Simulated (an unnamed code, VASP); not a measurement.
## Two plane-wave programs on Se

```xyz
3
Lattice="4.5048 0.0000 0.0000 -2.2524 3.9013 0.0000 0.0000 0.0000 4.9788" Properties=species:S:1:pos:R:3 pbc="T T T"
Se    0.9816    0.0000    1.6596
Se   -0.4908    0.8501    3.3192
Se    1.7616    3.0512    0.0000
```

Alike in both runs: task single point; functional LDA; k mesh 6 × 6 × 4; occupations gaussian, width 0.1 eV; no spin polarisation.

|  | VASP | unnamed code |
| --- | --- | --- |
| version | VASP 6.6.1 | unnamed code |
| potentials or method | VASP PAW LDA potentials, release 64 (Se) | scalar-relativistic, plane waves, PAW |
| plane-wave cutoff (eV) | 520 | 420 |
| valence electrons in the cell | 18 | 48 |

VASP gave:

* gap on the k mesh at the Fermi level (eV): 0.99
* least direct gap on the mesh (eV): 1.23
* pressure (GPa): -2.0
* traceless stress, the component that is largest in VASP (GPa): 0.43
* rms of the force components (eV/Å): 0.072

Question: Which values does the unnamed code return?

Answer: gap on the k mesh at the Fermi level (eV): 1.00; least direct gap on the mesh (eV): 1.24; pressure (GPa): -2.2; traceless stress, the component that is largest in VASP (GPa): 0.35; rms of the force components (eV/Å): 0.041.

The unnamed code warns that its potentials were made for another functional, while VASP's fit it. LDA's correlation is that of Perdew and Zunger in VASP and of Perdew and Wang (1992) in the unnamed code. Atom by atom the forces differ by 0.031 eV/Å (rms over components). VASP's potentials hold 18 valence electrons a cell and the unnamed code's 48, so a difference there can come from the potentials and not from the codes.

Time and hardware:

|  | VASP | unnamed code |
| --- | --- | --- |
| wall time | not given | 6.5 s |
| run on | 1 core | 2 threads |
| processor | AMD EPYC 7R43 (Zen 3) | Intel Xeon at 2.6 GHz (Ice Lake) |
| launch command | `mpirun -np 1 vasp_std > vasp.out` | `dft run input.yaml --threads 2 --pin off --max-ram 6144MiB --backend cpu --events-out ev --progress --plain --runs-dir out` |

Each run was timed once on a host shared with other jobs, which can slow it. A time includes anything else that the run computed. The unnamed code was a development build. These times show the scale of the cost.
